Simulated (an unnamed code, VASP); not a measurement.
One calculation of As, two programs

File INCAR:

```
SYSTEM = As
  PREC = Accurate
  ENCUT = 600
  EDIFF = 1E-7
  ISMEAR = 0
  SIGMA = 0.1
  LREAL = .False.
  LASPH = .True.
  NELM = 60
  ALGO = Normal
  ISIF = 3
  LWAVE = .False.
  LCHARG = .False.
  GGA = PS
  IBRION = 2
  NSW = 100
  EDIFFG = -0.005
```

The input KPOINTS:

```
regular mesh
0
Gamma
  15 15 15
  0 0 0
```

File POSCAR:

```
As
1.0
    1.8774110887      1.0839237974      3.7043351684
   -1.8774110887      1.0839237974      3.7043351684
    0.0000000000     -2.1678475948      3.7043351684
As
2
Direct
    0.2244335900      0.2244335900      0.2244335900
    0.7755664100      0.7755664100      0.7755664100
```

Input for the unnamed code:

```yaml
crystal:
  lattice:
    - [1.8774110887, 1.0839237974, 3.7043351684]
    - [-1.8774110887, 1.0839237974, 3.7043351684]
    - [0.0, -2.1678475948, 3.7043351684]
  atoms:
    - { symbol: As, position: [0.22443359, 0.22443359, 0.22443359] }
    - { symbol: As, position: [0.77556641, 0.77556641, 0.77556641] }
basis:
  ecutwfc: 420
kpoints:
  mp_grid: { grid: [15, 15, 15] }
hamiltonian:
  xc: pbesol
scf:
  occupations: { method: gaussian, width: 0.1 }
output:
  forces: true
  stress: true
  eigenvalues: true
relax:
  adjacent_minimum: "off"
  f_tol: 0.005
  max_steps: 80
  cell: { stress_tol: 0.05 }
```

Alike in both runs: task relaxation of cell and atoms; functional PBEsol; k mesh 15 × 15 × 15; occupations gaussian, width 0.1 eV; no spin polarisation.

|  | VASP | unnamed code |
| --- | --- | --- |
| version | VASP 6.6.1 | unnamed code |
| potentials or method | VASP PAW PBE potentials, release 64 (As) | scalar-relativistic, plane waves, PAW |
| plane-wave cutoff (eV) | 600 | 420 |
| valence electrons in the cell | 10 | 30 |

The unnamed code gave:

* gap on the k mesh at the Fermi level, each at its own relaxed structure (eV): none
* relaxed volume (Å³/atom): 20.86
* relaxed length of the cell vector where the two differ most in proportion (Å): 4.014

**Question.** Which values does VASP return?

**Answer.** gap on the k mesh at the Fermi level, each at its own relaxed structure (eV): none; relaxed volume (Å³/atom): 20.90; relaxed length of the cell vector where the two differ most in proportion (Å): 4.011.

VASP's potentials were made for PBE, not for PBEsol. A gap of «none» marks a metal or a gap that the smearing closes. VASP's potentials hold 10 valence electrons a cell and the unnamed code's 30, so a difference there can come from the potentials and not from the codes.
